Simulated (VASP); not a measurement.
A run of VASP 6.6.1 is set up as follows.

Contents of INCAR:

```
ALGO = Normal
EDIFF = 1E-6
ENCUT = 600
GGA = PE
GGA_COMPAT = F
ISIF = 2
ISMEAR = 0
LASPH = T
LCHARG = F
LMAXMIX = 6
LREAL = F
LWAVE = F
NBANDS = 32
NELM = 200
PREC = Accurate
SIGMA = 0.1
```

Contents of KPOINTS:

```
k-points
0
Gamma
  10 10 4
```

POSCAR

```
Nd2Hf2F
1.0
    3.9043228332      0.0000000000      0.0000000000
    0.0000000000      3.9043228332      0.0000000000
    0.0000000000      0.0000000000      8.9911768591
Nd Hf F
2 2 1
Direct
    0.5000000000      0.5000000000      0.1990343963
    0.5000000000      0.5000000000      0.8009656037
    0.0000000000      0.5000000000      0.5000000000
    0.5000000000      0.0000000000      0.5000000000
    0.0000000000      0.0000000000      0.0000000000
```

Potentials or basis: VASP PAW PBE potentials, release 64 (Nd_3, Hf_pv, F), 4f in core.

Launch:

```console
$ cat potpaw_PBE.64/Nd_3/POTCAR potpaw_PBE.64/Hf_pv/POTCAR potpaw_PBE.64/F/POTCAR > POTCAR
$ mpirun -np 1 vasp_std > vasp.out
```

Estimate the band gap on the k mesh.

zero (an odd number of electrons rules out a gap without spin polarisation).

Estimate the pressure.

0.1 GPa.

Predict the largest force.

0.064 eV/Å.

Stress tensor (GPa, compression positive):
```
-0.03  0.00  0.00
 0.00 -0.03  0.00
 0.00  0.00  0.46
```

Caveat: spin-orbit coupling is left out, which moves the levels of the heavy elements; the 4f electrons are frozen in the core, so they carry no moment and show no levels; an odd number of electrons without spin polarisation forces a metal; a magnetic or distorted state may lie lower; the run has no spin polarisation. With open d or f shells a metallic result of PBE can be an artefact of self-interaction; +U or a hybrid may open a gap.

The PBE single point behind this (5 atoms in its input) took 2.6 min on one MPI rank of Intel Xeon 6975P-C (Granite Rapids). The host was shared with other jobs.
